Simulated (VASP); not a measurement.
# SnO (P4/nmm) in VASP: single point with r2SCAN

Aim: the single point of SnO with r2SCAN.

All numbers are computed with VASP 6.6.1; they aren't measurements. Logs are shortened: lines on timing, memory, paths and dates and some standing lists are left out, and cuts for length are marked.

### 1 The cell of the first run

The structure is tetragonal, space group P4/nmm (No. 129). The conventional cell has a = 3.808 Å, b = 3.808 Å, c = 4.926 Å, α = 90.00°, β = 90.00°, γ = 90.00°. Within 2.9 Å of Sn (site symmetry 4mm) lie 4 O at 2.22 Å. Within 2.9 Å of O (site symmetry -4m2) lie 4 Sn at 2.22 Å and 4 O at 2.69 Å.

### 2 Single point, r2SCAN, non-collinear spin, zero start, spin-orbit coupling

The input, POSCAR:

```
SnO
1.0
    3.8075139900      0.0000000000      0.0000000000
    0.0000000000      3.8075139900      0.0000000000
    0.0000000000      0.0000000000      4.9262683100
Sn O
2 2
Direct
    0.5000000000      0.0000000000      0.2329028500
    0.0000000000      0.5000000000      0.7670971500
    0.0000000000      0.0000000000      0.0000000000
    0.5000000000      0.5000000000      0.0000000000
```

The input, INCAR.step1:

```
SYSTEM = SnO
ALGO     = Normal         ! electronic algorithm
EDIFF    = 1E-4           ! SCF threshold, eV
ENCUT    = 520            ! plane-wave cutoff, eV
GGA      = PE             ! functional
GGA_COMPAT= .False.      
ISMEAR   = -1             ! smearing method
KPAR     = 4            
LASPH    = .True.         ! aspherical terms in the spheres
LCHARG   = .False.        ! write CHGCAR
LREAL    = .False.        ! projectors in reciprocal space
LSORBIT  = .True.         ! spin-orbit coupling
LWAVE    = .True.         ! write WAVECAR
MAGMOM   = 0 0 0 0 0 0 0 0 0 0 0 0 ! initial moments
NBANDS   = 54             ! bands
NELM     = 150            ! most SCF steps
PREC     = Accurate       ! precision mode
SIGMA    = 0.1            ! smearing width, eV
```

The input, INCAR.step2:

```
SYSTEM = SnO
ALGO     = Normal         ! electronic algorithm
EDIFF    = 1E-6           ! SCF threshold, eV
ENCUT    = 520            ! plane-wave cutoff, eV
GGA_COMPAT= .False.      
ISIF     = 2              ! what is computed and relaxed
ISMEAR   = -1             ! smearing method
ISTART   = 1            
KPAR     = 4            
LASPH    = .True.         ! aspherical terms in the spheres
LCHARG   = .False.        ! write CHGCAR
LMIXTAU  = .True.       
LORBIT   = 11             ! projections on sites
LORBMOM  = .True.       
LREAL    = .False.        ! projectors in reciprocal space
LSORBIT  = .True.         ! spin-orbit coupling
LWAVE    = .False.        ! write WAVECAR
MAGMOM   = 0 0 0 0 0 0 0 0 0 0 0 0 ! initial moments
METAGGA  = R2SCAN         ! meta-GGA
NBANDS   = 54             ! bands
NELM     = 150            ! most SCF steps
PREC     = Accurate       ! precision mode
SIGMA    = 0.1            ! smearing width, eV
```

The input, KPOINTS:

```
k-points
0
Gamma
  7 7 6
  0 0 0
```

Potentials or basis: VASP PAW PBE potentials, release 64 (Sn_d, O).

Launch:

```
cat potpaw_PBE.64/Sn_d/POTCAR potpaw_PBE.64/O/POTCAR > POTCAR
cp INCAR.step1 INCAR
mpirun -np 4 vasp_ncl > vasp.out
cp INCAR.step2 INCAR
mpirun -np 4 vasp_ncl > vasp.out
```

OUTCAR:

```text
SYSTEM = SnO
   EDIFF = 1E-6
   ENCUT = 520
   ISIF = 2
   ISMEAR = -1
   ISTART = 1
   LASPH = .True.
   LORBIT = 11
   LREAL = .False.
   LSORBIT = .True.
   METAGGA = R2SCAN
   NELM = 150
   PREC = Accurate

 ion  position               nearest neighbor table
   1  0.500  0.000  0.233-   3 2.22   4 2.22   4 2.22   3 2.22   2 3.54   2 3.54   2 3.54   2 3.54

   2  0.000  0.500  0.767-   3 2.22   4 2.22   3 2.22   4 2.22   1 3.54   1 3.54   1 3.54   1 3.54

   3  0.000  0.000  0.000-   1 2.22   2 2.22   2 2.22   1 2.22
   4  0.500  0.500  0.000-   1 2.22   2 2.22   1 2.22   2 2.22

  LATTYP: Found a simple tetragonal cell.
 ALAT       =     3.8075139900
 C/A-ratio  =     1.2938280261

  Lattice vectors:

 A1 = (   3.8075139900,   0.0000000000,   0.0000000000)
 A2 = (   0.0000000000,   3.8075139900,   0.0000000000)
 A3 = (   0.0000000000,   0.0000000000,   4.9262683100)

Analysis of symmetry for initial positions (statically):
=====================================================================
 Subroutine PRICEL returns:
 Original cell was already a primitive cell.

 Routine SETGRP: Setting up the symmetry group for a
 simple tetragonal supercell.

 Subroutine GETGRP returns: Found 16 space group operations
 (whereof  8 operations were pure point group operations)
 out of a pool of 16 trial point group operations.

The static configuration has the point symmetry D_2d.
 The point group associated with its full space group is D_4h.

Analysis of symmetry for dynamics (positions and initial velocities):
=====================================================================
 Subroutine PRICEL returns:
 Original cell was already a primitive cell.

 Routine SETGRP: Setting up the symmetry group for a
 simple tetragonal supercell.

 Subroutine GETGRP returns: Found 16 space group operations
 (whereof  8 operations were pure point group operations)
 out of a pool of 16 trial point group operations.

The dynamic configuration has the point symmetry D_2d.
 The point group associated with its full space group is D_4h.

Analysis of structural, dynamic, and magnetic symmetry:
=====================================================================
 Subroutine PRICEL returns:
 Original cell was already a primitive cell.

 Routine SETGRP: Setting up the symmetry group for a
 simple tetragonal supercell.

 Subroutine GETGRP returns: Found 16 space group operations
 (whereof  8 operations were pure point group operations)
 out of a pool of 16 trial point group operations.

The overall configuration has the point symmetry D_2d.
 The point group associated with its full space group is D_4h.

 Subroutine INISYM returns: Found 16 space group operations
 (whereof  8 operations are pure point group operations),
 and found     1 'primitive' translations
[... 1505 lines left out ...]

  FREE ENERGIE OF THE ION-ELECTRON SYSTEM (eV)
  ---------------------------------------------------
  free  energy   TOTEN  =       -66.9759390195 eV

  energy  without entropy=      -66.9744404820  energy(sigma->0) =      -66.97518975

 orbital moment (x)

 # of ion     p       d       tot
 ----------------------------------------
  1         0.000  -0.000  -0.000
  2         0.000   0.000   0.000
  3         0.000   0.000   0.000
  4         0.000   0.000   0.000
 ----------------------------------------
            0.000  -0.000  -0.000

 orbital moment (y)

 # of ion     p       d       tot
 ----------------------------------------
  1         0.000   0.000   0.000
  2         0.000  -0.000   0.000
  3         0.000   0.000   0.000
  4         0.000   0.000   0.000
 ----------------------------------------
            0.000   0.000   0.000

 orbital moment (z)

 # of ion     p       d       tot
 ----------------------------------------
  1         0.000   0.000   0.000
  2         0.000   0.000   0.000
  3         0.000   0.000   0.000
  4         0.000   0.000   0.000
 ----------------------------------------
            0.000   0.000   0.000

 Spin-Orbit-Coupling matrix elements

 Ion:    1  E_soc:     -0.0723018
 l=   1
     0.0000000    -0.0068981    -0.0048754
    -0.0068981     0.0000000    -0.0068981
    -0.0048754    -0.0068981     0.0000000
 l=   2
     0.0000000    -0.0011741     0.0000000    -0.0011741    -0.0045982
    -0.0011741     0.0000000    -0.0035530    -0.0011409    -0.0011430
     0.0000000    -0.0035530     0.0000000    -0.0035530     0.0000000
    -0.0011741    -0.0011409    -0.0035530     0.0000000    -0.0011430
    -0.0045982    -0.0011430     0.0000000    -0.0011430     0.0000000
 l=   3
     0.0000000     0.0000000     0.0000000     0.0000000     0.0000000     0.0000000     0.0000000
     0.0000000     0.0000000     0.0000000     0.0000000     0.0000000     0.0000000     0.0000000
     0.0000000     0.0000000     0.0000000     0.0000000     0.0000000     0.0000000     0.0000000
     0.0000000     0.0000000     0.0000000     0.0000000     0.0000000     0.0000000     0.0000000
[... 49 lines left out ...]
 l=   2
     0.0000000     0.0000000     0.0000000     0.0000000     0.0000000
     0.0000000     0.0000000     0.0000000     0.0000000     0.0000000
     0.0000000     0.0000000     0.0000000     0.0000000     0.0000000
     0.0000000     0.0000000     0.0000000     0.0000000     0.0000000
     0.0000000     0.0000000     0.0000000     0.0000000     0.0000000
 l=   3
     0.0000000     0.0000000     0.0000000     0.0000000     0.0000000     0.0000000     0.0000000
     0.0000000     0.0000000     0.0000000     0.0000000     0.0000000     0.0000000     0.0000000
     0.0000000     0.0000000     0.0000000     0.0000000     0.0000000     0.0000000     0.0000000
     0.0000000     0.0000000     0.0000000     0.0000000     0.0000000     0.0000000     0.0000000
     0.0000000     0.0000000     0.0000000     0.0000000     0.0000000     0.0000000     0.0000000
     0.0000000     0.0000000     0.0000000     0.0000000     0.0000000     0.0000000     0.0000000
     0.0000000     0.0000000     0.0000000     0.0000000     0.0000000     0.0000000     0.0000000

 total charge

# of ion       s       p       d       tot
------------------------------------------
    1        1.223   0.812  10.076  12.111
    2        1.223   0.812  10.076  12.111
    3        1.579   3.471   0.000   5.050
    4        1.579   3.471   0.000   5.050
--------------------------------------------------
tot          5.602   8.567  20.152  34.321

 magnetization (x)

# of ion       s       p       d       tot
------------------------------------------
    1        0.000   0.000   0.000   0.000
    2        0.000   0.000   0.000   0.000
    3        0.000   0.000   0.000   0.000
    4        0.000   0.000   0.000   0.000
--------------------------------------------------
tot          0.000   0.000   0.000   0.000

 magnetization (y)

# of ion       s       p       d       tot
------------------------------------------
    1       -0.000  -0.000   0.000  -0.000
    2       -0.000   0.000  -0.000  -0.000
    3       -0.000   0.000   0.000   0.000
    4        0.000   0.000   0.000   0.000
--------------------------------------------------
tot         -0.000   0.000  -0.000   0.000

 magnetization (z)

# of ion       s       p       d       tot
------------------------------------------
    1        0.000   0.000   0.000   0.000
    2        0.000   0.000   0.000   0.000
    3        0.000  -0.000   0.000  -0.000
    4        0.000  -0.000   0.000  -0.000
--------------------------------------------------
tot          0.000  -0.000   0.000  -0.000
```

OSZICAR.step1:

```text
N       E                     dE             d eps       ncg     rms          rms(c)
DAV:   1     0.529495312952E+03    0.52950E+03   -0.18305E+04  4776   0.227E+03
DAV:   2     0.843746436677E+02   -0.44512E+03   -0.41631E+03  4344   0.679E+02
DAV:   3    -0.176961056816E+02   -0.10207E+03   -0.97468E+02  4884   0.237E+02
DAV:   4    -0.261856620982E+02   -0.84896E+01   -0.83397E+01  5068   0.737E+01
DAV:   5    -0.264451614679E+02   -0.25950E+00   -0.25884E+00  4810   0.136E+01    0.117E+01
DAV:   6    -0.227222437913E+02    0.37229E+01   -0.10983E+01  6954   0.477E+01    0.488E+00
DAV:   7    -0.227735735215E+02   -0.51330E-01   -0.21459E+00  4688   0.947E+00    0.255E+00
DAV:   8    -0.227639615593E+02    0.96120E-02   -0.30303E-01  5776   0.428E+00    0.865E-01
DAV:   9    -0.227544750364E+02    0.94865E-02   -0.40642E-02  6536   0.289E+00    0.264E-01
DAV:  10    -0.227553657129E+02   -0.89068E-03   -0.73295E-03  5062   0.789E-01    0.157E-01
DAV:  11    -0.227558515185E+02   -0.48581E-03   -0.98362E-04  6190   0.299E-01    0.950E-02
DAV:  12    -0.227557176171E+02    0.13390E-03   -0.53527E-04  5164   0.323E-01    0.139E-02
DAV:  13    -0.227557276124E+02   -0.99953E-05   -0.91752E-05  3486   0.676E-02
   1 F= -.22755728E+02 E0= -.22754290E+02  d E =-.287617E-02  mag=     0.0000    -0.0000    -0.0000
```

Run time: 12 min. Hardware: 4 MPI ranks of Intel Xeon Platinum 8259CL at 2.50GHz (Skylake/Cascade Lake), shared host; peak memory 0.51 GiB.

Results:

```
Free energy                                           : -66.9759 eV
Pressure                                              : 0.5 GPa
Largest force                                         : 0.140 eV/Å
Net moment                                            : 0.00 μB per cell
Valence electrons inside the program's atomic spheres : Sn 12.11; O 5.05
```

Forces on the atoms (eV/Å):
```
Sn   0.000  0.000  0.140
Sn   0.000  0.000 -0.140
O    0.000  0.000  0.000
O    0.000  0.000  0.000
```

Moments on the atoms (μB; x, y, z):
```
Sn  0.00 0.00 0.00
Sn  0.00 0.00 0.00
O   0.00 0.00 0.00
O   0.00 0.00 0.00
```

Caveat: the PAW data sets were made with another functional, which shifts forces and pressure a little.
